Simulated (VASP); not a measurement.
Input of a VASP 6.6.1 run:

File INCAR:

```
SYSTEM = W2AuN3
  PREC = Accurate
  ENCUT = 700
  EDIFF = 1E-6
  ISMEAR = 0
  SIGMA = 0.15
  LREAL = .False.
  LASPH = .True.
  NELM = 120
  ALGO = Normal
  ISIF = 2
  LWAVE = .False.
  LCHARG = .False.
  GGA = PE
  NBANDS = 40
  GGA_COMPAT = .False.
```

File KPOINTS:

```
regular mesh
0
Gamma
  3 3 3
  0 0 0
```

POSCAR

```
W2AuN3
1.0
    3.0651294228      1.7696532974      3.2094182159
   -3.0651294228      1.7696532974      3.2094182159
    0.0000000000     -3.5393065947      3.2094182159
W Au N
2 1 3
Direct
    0.7762484765      0.7762484765      0.7762484765
    0.2237515235      0.2237515235      0.2237515235
    0.5000000000      0.5000000000      0.5000000000
    0.0000000000      0.0000000000      0.5000000000
    0.5000000000      0.0000000000      0.0000000000
    0.0000000000      0.5000000000      0.0000000000
```

Potentials or basis: VASP PAW PBE potentials, release 64 (W_sv, Au_sv_GW, N).

Run with:

```bash
$ cat potpaw_PBE.64/W_sv/POTCAR potpaw_PBE.64/Au_sv_GW/POTCAR potpaw_PBE.64/N/POTCAR > POTCAR
$ mpirun -np 1 vasp_std > vasp.out
```

Task: Predict the band gap on the k mesh.

Result: Zero (bands 31 and 32 overlap by 0.30 eV).

Task: Estimate the largest force.

Result: 0.183 eV/Å.

Task: Estimate the pressure.

Result: 1.0 GPa.

Stress tensor (GPa, compression positive):
```
1.42 0.00 0.00
0.00 1.42 0.00
0.00 0.00 0.08
```

Caveat: the k points lie up to 0.45 Å⁻¹ apart; spin-orbit coupling is left out, which moves the levels of the heavy elements.

Cost: the PBE single point behind this (6 atoms in its input) took 36 s of wall time on one MPI rank of AMD EPYC 7R13 (Zen 3). The host was shared with other jobs, which can slow a run.
